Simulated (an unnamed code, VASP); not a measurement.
## Ti in VASP and in the unnamed code

The input POSCAR:

```
Ti
1.0
    4.0600000000     -4.0600000000      0.0000000000
    4.0600000000      0.0000000000      4.0600000000
    0.0000000000     -4.0600000000      4.0600000000
Ti
8
Direct
    0.5000000000      0.0365744887     -0.0365744887
    0.5000000000      0.0000000000      0.5000000000
    0.5000000000      0.5000000000      0.0000000000
    0.5000000000      0.5000000000      0.5000000000
    0.0000000000      0.0000000000      0.0000000000
    0.0000000000      0.0000000000      0.5000000000
    0.0000000000      0.5000000000      0.0000000000
    0.0000000000      0.5000000000      0.5000000000
```

The input INCAR.step1:

```
SYSTEM = Ti
  PREC = Accurate
  ENCUT = 550
  ISMEAR = 0
  SIGMA = 0.15
  LREAL = .False.
  LASPH = .True.
  NELM = 120
  NBANDS = 58
  GGA = PE
  ALGO = Normal
  EDIFF = 1E-5
  LWAVE = .True.
  LCHARG = .False.
  GGA_COMPAT = .False.
  KPAR = 4
```

File INCAR.step2:

```
SYSTEM = Ti
  PREC = Accurate
  ENCUT = 550
  EDIFF = 1E-6
  ISMEAR = 0
  SIGMA = 0.15
  LREAL = .False.
  LASPH = .True.
  NELM = 120
  ALGO = Normal
  ISIF = 2
  LWAVE = .False.
  LCHARG = .True.
  METAGGA = R2SCAN
  LMIXTAU = .True.
  LVHAR = .True.
  NBANDS = 58
  ISTART = 1
  GGA_COMPAT = .False.
  KPAR = 4
```

KPOINTS

```
Automatic mesh
0
Gamma
  10 10 10
  0 0 0
```

Input for the unnamed code:

```yaml
crystal:
  lattice:
    - [4.06, -4.06, 0.0]
    - [4.06, 0.0, 4.06]
    - [0.0, -4.06, 4.06]
  atoms:
    - { symbol: Ti, position: [0.5, 0.0365744887, -0.0365744887] }
    - { symbol: Ti, position: [0.5, 0.0, 0.5] }
    - { symbol: Ti, position: [0.5, 0.5, 0.0] }
    - { symbol: Ti, position: [0.5, 0.5, 0.5] }
    - { symbol: Ti, position: [0.0, 0.0, 0.0] }
    - { symbol: Ti, position: [0.0, 0.0, 0.5] }
    - { symbol: Ti, position: [0.0, 0.5, 0.0] }
    - { symbol: Ti, position: [0.0, 0.5, 0.5] }
basis:
  ecutwfc: 500
kpoints:
  mp_grid: { grid: [10, 10, 10] }
hamiltonian:
  xc: r2scan
scf:
  occupations: { method: gaussian, width: 0.15 }
output:
  forces: true
  stress: true
  eigenvalues: true
  write_density: true
  write_potential: true
  elf: true
  volumetric_format: npy
```

Alike in both runs: task single point; functional r2SCAN; k mesh 10 × 10 × 10; occupations gaussian, width 0.15 eV; no spin polarisation.

|  | VASP | unnamed code |
| --- | --- | --- |
| version | VASP 6.6.1 | unnamed code |
| potentials or method | VASP PAW PBE potentials, release 64 (Ti_sv) | scalar-relativistic, plane waves, PAW |
| plane-wave cutoff (eV) | 550 | 500 |
| valence electrons in the cell | 96 | 96 |

```tsv
	VASP	unnamed code	unnamed code less VASP
gap on the k mesh at the Fermi level (eV)	none	none	-
pressure (GPa)	5.2	4.7	-0.56
traceless stress, the component that is largest in VASP (GPa)	0.37	0.36	-0.012
rms of the force components (eV/Å)	0.278	0.272	-0.0060
```

VASP's potentials were made for PBE, not for r2SCAN. Atom by atom the forces differ by 0.007 eV/Å (rms over components). A gap of «none» marks a metal or a gap that the smearing closes.

Cost of the runs:

- unnamed code: 128 s of wall time on 2 threads of an Intel Xeon Platinum 8375C (Ice Lake), started by `dft run input.yaml --threads 2 --pin off --max-ram 5120MiB --backend cpu --events-out ev --progress --plain --runs-dir out`.

Each time is that of a single run on a host shared with other jobs, which can slow it. A run may also have computed things that aren't shown. The unnamed code was a development build. These times show the scale of the cost.
